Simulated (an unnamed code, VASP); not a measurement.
## Two plane-wave programs on Re

POSCAR

```
Re
1.0
    0.0000000000      1.9453750000      1.9750000000
    1.9750000000      0.0000000000      1.9750000000
    1.9750000000      1.9453750000      0.0000000000
Re
1
Direct
    0.0000000000      0.0000000000      0.0000000000
```

INCAR.step1

```
SYSTEM = Re
ALGO = Normal
EDIFF = 1E-4
ENCUT = 520
GGA = PE
ISMEAR = 0
LASPH = .TRUE.
LCHARG = .FALSE.
LREAL = .FALSE.
LWAVE = .TRUE.
NBANDS = 10
NELM = 100
PREC = Accurate
SIGMA = 0.15
```

The input INCAR.step2:

```
SYSTEM = Re
ALGO = Normal
EDIFF = 1E-7
ENCUT = 520
ISIF = 2
ISMEAR = 0
ISTART = 1
LASPH = .TRUE.
LCHARG = .TRUE.
LELF = .TRUE.
LMIXTAU = .TRUE.
LREAL = .FALSE.
LVHAR = .TRUE.
LWAVE = .FALSE.
METAGGA = R2SCAN
NBANDS = 10
NELM = 100
PREC = Accurate
SIGMA = 0.15
```

KPOINTS

```
k-points
0
G
  20 20 20
  0 0 0
```

Input for the unnamed code:

```yaml
crystal:
  lattice:
    - [0.0, 1.945375, 1.975]
    - [1.975, 0.0, 1.975]
    - [1.975, 1.945375, 0.0]
  atoms:
    - { symbol: Re, position: [0.0, 0.0, 0.0] }
basis:
  ecutwfc: 500
kpoints:
  mp_grid: { grid: [20, 20, 20] }
hamiltonian:
  xc: r2scan
scf:
  occupations: { method: gaussian, width: 0.15 }
output:
  forces: true
  stress: true
  eigenvalues: true
```

Change from the starting cell: strain -0.0150 x Voigt [0, 1, 0, 0, 0, 0], atoms carried along.

Alike in both runs: task single point; functional r2SCAN; k mesh 20 × 20 × 20; occupations gaussian, width 0.15 eV; no spin polarisation.

|  | VASP | unnamed code |
| --- | --- | --- |
| version | VASP 6.6.1 | unnamed code |
| potentials or method | VASP PAW PBE potentials, release 64 (Re) | scalar-relativistic, plane waves, PAW |
| plane-wave cutoff (eV) | 520 | 500 |
| valence electrons in the cell | 7 | 15 |

The unnamed code gave:

| Item | Value |
| --- | --- |
| gap on the k mesh at the Fermi level (eV) | none |
| pressure (GPa) | -10.4 |
| traceless stress, the component that is largest in VASP (GPa) | 2.74 |

**Question.** What did VASP give for the same quantities?

**Answer.** gap on the k mesh at the Fermi level (eV): none; pressure (GPa): -10.6; traceless stress, the component that is largest in VASP (GPa): 2.72.

VASP's potentials were made for PBE, not for r2SCAN. A gap of «none» marks a metal or a gap that the smearing closes. VASP's potentials hold 7 valence electrons a cell and the unnamed code's 15, so a difference there can come from the potentials and not from the codes.

Neither program's run includes spin-orbit coupling.

Run times:

- unnamed code: 10 s of wall time on 1 thread of a virtual AMD Turin (Zen 5), started by `dft run input.yaml --threads 1 --pin off --max-ram 2560MiB --backend cpu --events-out ev --progress --plain --runs-dir out`.

Each run was timed once on a host shared with other jobs, which can slow it. A run may also have computed things that aren't shown. The unnamed code was a development build.
